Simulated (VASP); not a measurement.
# AlAu2 (P4/nmm) in VASP: single point with PBE

Aim: the single point of AlAu2 with PBE.

Everything below comes from runs of VASP 6.6.1. Logs are shortened: lines on timing, memory, paths and dates and some standing lists are left out, and cuts for length are marked.

## Step 1: The cell of the first run

Symmetry: P4/nmm, No. 129, tetragonal system. Conventional cell: a = 4.056 Å, b = 4.056 Å, c = 6.598 Å, α = 90.00°, β = 90.00°, γ = 90.00°. Within 3.3 Å of Al (site symmetry 4mm) lie 9 Au at 2.49 to 2.89 Å. Au (site symmetry -4m2) has 4 Al at 2.75 Å and 8 Au at 2.87 to 3.03 Å within 3.6 Å. Au (site symmetry 4mm) has 5 Al at 2.49 to 2.89 Å and 4 Au at 3.03 Å within 3.3 Å.

## Step 2: Single point, PBE

Contents of INCAR:

```
PREC = Accurate ; ENCUT = 520
EDIFF = 1E-7 ; ISMEAR = 0
SIGMA = 0.1 ; LREAL = F
LASPH = T ; NELM = 80
ALGO = Normal ; ISIF = 2
LWAVE = F ; LCHARG = F
GGA = PE ; NBANDS = 34
```

Contents of KPOINTS:

```
regular mesh
0
Gamma
  4 4 4
```

Contents of POSCAR:

```
AlAu2
1.0
    4.0562291909      0.0000000000      0.0000000000
    0.0000000000      4.0562291909      0.0000000000
    0.0000000000      0.0000000000      6.5975374649
Al Au
2 4
Direct
    0.0000000000      0.5000000000      0.7187398175
    0.5000000000      0.0000000000      0.2812601825
    0.0000000000      0.0000000000      0.0000000000
    0.5000000000      0.5000000000      0.0000000000
    0.0000000000      0.5000000000      0.3408085131
    0.5000000000      0.0000000000      0.6591914869
```

Potentials or basis: VASP PAW PBE potentials, release 64 (Al, Au).

Started as:

```
$ cat potpaw_PBE.64/Al/POTCAR potpaw_PBE.64/Au/POTCAR > POTCAR
$ mpirun -np 1 vasp_std > vasp.out
```

OUTCAR:

```text
PREC = Accurate
   ENCUT = 520
   EDIFF = 1E-7
   ISMEAR = 0
   LREAL = F
   LASPH = T
   NELM = 80
   ISIF = 2
   GGA = PE

 ion  position               nearest neighbor table
   1  0.000  0.500  0.719-   5 2.49   4 2.75   3 2.75   3 2.75   4 2.75   6 2.89   6 2.89   6 2.89
                             6 2.89
   2  0.500  0.000  0.281-   6 2.49   4 2.75   3 2.75   4 2.75   3 2.75   5 2.89   5 2.89   5 2.89
                             5 2.89
   3  0.000  0.000  0.000-   1 2.75   2 2.75   1 2.75   2 2.75   4 2.87   4 2.87   4 2.87   4 2.87
                             5 3.03   6 3.03   6 3.03   5 3.03
   4  0.500  0.500  0.000-   1 2.75   2 2.75   2 2.75   1 2.75   3 2.87   3 2.87   3 2.87   3 2.87
                             5 3.03   6 3.03   5 3.03   6 3.03
   5  0.000  0.500  0.341-   1 2.49   2 2.89   2 2.89   2 2.89   2 2.89   3 3.03   4 3.03   4 3.03
                             3 3.03   6 3.56   6 3.56   6 3.56   6 3.56
   6  0.500  0.000  0.659-   2 2.49   1 2.89   1 2.89   1 2.89   1 2.89   4 3.03   4 3.03   3 3.03
                             3 3.03   5 3.56   5 3.56   5 3.56   5 3.56

  LATTYP: Found a simple tetragonal cell.
 ALAT       =     4.0562291909
 C/A-ratio  =     1.6265198918

  Lattice vectors:

 A1 = (   4.0562291909,   0.0000000000,   0.0000000000)
 A2 = (   0.0000000000,   4.0562291909,   0.0000000000)
 A3 = (   0.0000000000,   0.0000000000,   6.5975374649)

Analysis of symmetry for initial positions (statically):
=====================================================================
 Subroutine PRICEL returns:
 Original cell was already a primitive cell.

 Routine SETGRP: Setting up the symmetry group for a
 simple tetragonal supercell.

 Subroutine GETGRP returns: Found 16 space group operations
 (whereof  8 operations were pure point group operations)
 out of a pool of 16 trial point group operations.

The static configuration has the point symmetry D_2d.
 The point group associated with its full space group is D_4h.

Analysis of symmetry for dynamics (positions and initial velocities):
=====================================================================
 Subroutine PRICEL returns:
 Original cell was already a primitive cell.

 Routine SETGRP: Setting up the symmetry group for a
 simple tetragonal supercell.

 Subroutine GETGRP returns: Found 16 space group operations
 (whereof  8 operations were pure point group operations)
 out of a pool of 16 trial point group operations.

The dynamic configuration has the point symmetry D_2d.
 The point group associated with its full space group is D_4h.

 Subroutine INISYM returns: Found 16 space group operations
 (whereof  8 operations are pure point group operations),
 and found     1 'primitive' translations

----------------------------------------------------------------------------------------

                                     Primitive cell

  volume of cell :     108.5493

  direct lattice vectors                    reciprocal lattice vectors
     4.056229191  0.000000000  0.000000000     0.246534393  0.000000000  0.000000000
     0.000000000  4.056229191  0.000000000     0.000000000  0.246534393  0.000000000
     0.000000000  0.000000000  6.597537465     0.000000000  0.000000000  0.151571705

  length of vectors
     4.056229191  4.056229191  6.597537465     0.246534393  0.246534393  0.151571705

  position of ions in fractional coordinates (direct lattice)
     0.000000000  0.500000000  0.718739818
     0.500000000  0.000000000  0.281260182
     0.000000000  0.000000000  0.000000000
     0.500000000  0.500000000  0.000000000
     0.000000000  0.500000000  0.340808513
     0.500000000  0.000000000  0.659191487

  ion indices of the primitive-cell ions
   primitive index   ion index
                 1           1
                 2           2
                 3           3
                 4           4
                 5           5
                 6           6

----------------------------------------------------------------------------------------

 KPOINTS: regular mesh

Automatic generation of k-mesh.
 Grid dimensions read from file:
 generate k-points for:    4    4    4

 Generating k-lattice:

  Cartesian coordinates                     Fractional coordinates (reciprocal lattice)
     0.061633598  0.000000000  0.000000000     0.250000000  0.000000000  0.000000000
     0.000000000  0.061633598  0.000000000     0.000000000  0.250000000  0.000000000
     0.000000000  0.000000000  0.037892926     0.000000000  0.000000000  0.250000000

  Length of vectors
     0.061633598  0.061633598  0.037892926

  Shift w.r.t. Gamma in fractional coordinates (k-lattice)
     0.000000000  0.000000000  0.000000000

 Subroutine IBZKPT returns following result:
 ===========================================

 Found     18 irreducible k-points:

 Following reciprocal coordinates:
            Coordinates               Weight
  0.000000  0.000000  0.000000      1.000000
  0.250000  0.000000  0.000000      4.000000
  0.500000  0.000000  0.000000      2.000000
  0.250000  0.250000  0.000000      4.000000
  0.500000  0.250000  0.000000      4.000000
  0.500000  0.500000  0.000000      1.000000
[... 10 lines left out ...]
  0.500000  0.250000  0.500000      4.000000
  0.500000  0.500000  0.500000      1.000000
   k-points           NKPTS =     18   k-points in BZ     NKDIM =     18   number of bands    NBANDS=     34
   number of dos      NEDOS =    301   number of ions     NIONS =      6
   total plane-waves  NPLWV =  45000
   dimension x,y,z NGX =    30 NGY =   30 NGZ =   50
   dimension x,y,z NGXF=    60 NGYF=   60 NGZF=  100
   ions per type =               2   4
   NGX,Y,Z   is equivalent  to a cutoff of  12.30, 12.30, 12.60 a.u.
   NGXF,Y,Z  is equivalent  to a cutoff of  24.59, 24.59, 25.20 a.u.
 SYSTEM =  unknown system
   PREC   = accura    normal or accurate (medium, high low for compatibility)
   ISTART =      0    job   : 0-new  1-cont  2-samecut
   ICHARG =      2    charge: 1-file 2-atom 10-const
   ISPIN  =      1    spin polarized calculation?
   LNONCOLLINEAR =      F non collinear calculations
   LSORBIT =      F    spin-orbit coupling
   LASPH  =      T    aspherical Exc in radial PAW
   ENCUT  =  520.0 eV  38.22 Ry    6.18 a.u.   7.54  7.54 12.27*2*pi/ulx,y,z
   NELM   =     80;   NELMIN=  2; NELMDL= -5     # of ELM steps
   EDIFF  = 0.1E-06   stopping-criterion for ELM
   LREAL  =      F    real-space projection
   EDIFFG = 0.1E-05   stopping-criterion for IOM
   NSW    =      0    number of steps for IOM
   IBRION =     -1    ionic relax: 0-MD 1-quasi-New 2-CG
   NFREE  =      0    steps in history (QN), initial steepest desc. (CG)
   ISIF   =      2    stress and relaxation
   ISYM   =      2    0-nonsym 1-usesym 2-fastsym
   POTIM  = 0.5000    time-step for ionic-motion
   TEBEG  =    0.0;   TEEND  =   0.0 temperature during run
   PSTRESS=    0.0 pullay stress
   NELECT =      50.0000    total number of electrons
   NUPDOWN=      -1.0000    fix difference up-down
   EMIN   =  10.00;   EMAX   =-10.00  energy-range for DOS
   EFERMI =   0.00;   METHOD = LEGACY
   ISMEAR =     0;   SIGMA  =   0.10  broadening in eV -4-tet -1-fermi 0-gaus
   EFERMI_NEDOS =   21; number of points for ismear=-14 and -15
   IALGO  =     38    algorithm
   IMIX   =      4    mixing-type and parameters
     AMIX     =   0.40;   BMIX     =  1.00
     AMIX_MAG =   1.60;   BMIX_MAG =  1.00
  volume/ion in A,a.u.               =      18.09       122.09
  Fermi-wavevector in a.u.,A,eV,Ry     =   1.264317  2.389212 21.748869  1.598497
  Thomas-Fermi vector in A             =   2.397628
   LORBIT       =      0    0 simple, 1 ext, 2 COOP (PROOUT), +10 PAW based schemes
   GGA     = PE    functional components
   LHFCALC =     F    Hartree Fock is set to
   AEXX    =    0.0000 exact exchange contribution
   IVDW    =     0    specifies the selected vdW correction
   LEPSILON=     F    determine dielectric tensor
   LRPA    =     F    only Hartree local field effects (RPA)
 non-spin polarized calculation
 Gauss-broadening in eV      SIGMA  =   0.10
  energy-cutoff  :      520.00
  volume of cell :      108.55
 maximum number of plane-waves:      2961
   NGX = 15   NGY = 15   NGZ = 25

 number of electron      49.9999997 magnetization

 Free energy of the ion-electron system (eV)
  ---------------------------------------------------
  ext. energy  EPLUGINS =         0.00000000
  ---------------------------------------------------
  free energy    TOTEN  =       -21.81195012 eV

  energy without entropy =      -21.79467112  energy(sigma->0) =      -21.80331062

 E-fermi :   8.4094     XC(G=0): -11.4653

 val. band max:        8.3489681222   @ k =   0.2500   0.2500   0.2500
 cond. band min:       8.4639513521   @ k =   0.5000   0.2500   0.2500
 fundamental gap:      0.1149832300
 Fermi energy:         8.4093604733

 k-point     1 :       0.0000    0.0000    0.0000
  band No.  band energies     occupation
      1      -1.8545      2.00000
      2       0.6695      2.00000
      3       1.2319      2.00000
      4       1.7183      2.00000
      5       1.9895      2.00000
      6       2.0305      2.00000
[... 26 lines left out ...]
     33      13.7172      0.00000
     34      14.2711      0.00000

 k-point     2 :       0.2500    0.0000    0.0000
  band No.  band energies     occupation
      1      -1.2029      2.00000
      2       0.9724      2.00000
      3       1.6779      2.00000
      4       2.0439      2.00000
      5       2.0487      2.00000
      6       2.1882      2.00000
[... 26 lines left out ...]
     33      15.0266      0.00000
     34      15.0398      0.00000
[... 553 lines left out ...]
     33      15.7165      0.00000
     34      15.7165      0.00000

 k-point    18 :       0.5000    0.5000    0.5000
  band No.  band energies     occupation
      1       0.7177      2.00000
      2       0.7177      2.00000
      3       1.2688      2.00000
      4       1.2688      2.00000
      5       2.7695      2.00000
      6       2.7695      2.00000
[... 26 lines left out ...]
     33      14.0318      0.00000
     34      14.0318      0.00000

------------------------ aborting loop because EDIFF is reached ----------------------------------------

  FORCE on cell =-STRESS in cart. coord.  units (eV):
  Direction    XX          YY          ZZ          XY          YZ          ZX
  --------------------------------------------------------------------------------------
  -------------------------------------------------------------------------------------
  Total       -0.0947786     -0.0947786     -0.1864216      0.0000000     -0.0000000     -0.0000000
  in kB       -1.3989241     -1.3989241     -2.7515664      0.0000000     -0.0000000     -0.0000000
  external PRESSURE =      -1.8498049 kB  Pullay stress =       0.0000000 kB

 VOLUME and BASIS-vectors are now :
 -----------------------------------------------------------------------------
  energy-cutoff  :      520.00
  volume of cell :      108.55
      direct lattice vectors                 reciprocal lattice vectors
     4.056229191  0.000000000  0.000000000     0.246534393  0.000000000  0.000000000
     0.000000000  4.056229191  0.000000000     0.000000000  0.246534393  0.000000000
     0.000000000  0.000000000  6.597537465     0.000000000  0.000000000  0.151571705

 POSITION                                       TOTAL-FORCE (eV/Angst)
 -----------------------------------------------------------------------------------
      0.00000      2.02811      4.74191        -0.000000     -0.000000     -0.004217
      2.02811      0.00000      1.85562        -0.000000      0.000000      0.004217
      0.00000      0.00000      0.00000        -0.000000     -0.000000      0.000000
      2.02811      2.02811      0.00000        -0.000000      0.000000      0.000000
      0.00000      2.02811      2.24850        -0.000000      0.000000      0.009921
      2.02811      0.00000      4.34904         0.000000      0.000000     -0.009921
 -----------------------------------------------------------------------------------
    total drift:                                0.000000      0.000000      0.000000

  FREE ENERGIE OF THE ION-ELECTRON SYSTEM (eV)
  ---------------------------------------------------
  free  energy   TOTEN  =       -21.8119501156 eV

  energy  without entropy=      -21.7946711156  energy(sigma->0) =      -21.80331062
```

Wall time 27 s (1 thread of Intel Xeon 6975P-C (Granite Rapids), shared host); peak memory 0.22 GiB.

What came out:

```yaml
Free_energy: -21.8120 eV
Pressure: -0.2 GPa
Largest_force: 0.010 eV/Å
Band_gap_on_the_k_mesh: zero (band 25 reaches 10.80 eV, above the bottom of band 26 at 6.90 eV)
```

Forces in eV/Å, atoms in the order of the input:
```
Al   0.000  0.000 -0.004
Al   0.000  0.000  0.004
Au   0.000  0.000  0.000
Au   0.000  0.000  0.000
Au   0.000  0.000  0.010
Au   0.000  0.000 -0.010
```

Caveat: the k points lie up to 0.39 Å⁻¹ apart; spin-orbit coupling is left out, which moves the levels of the heavy elements.
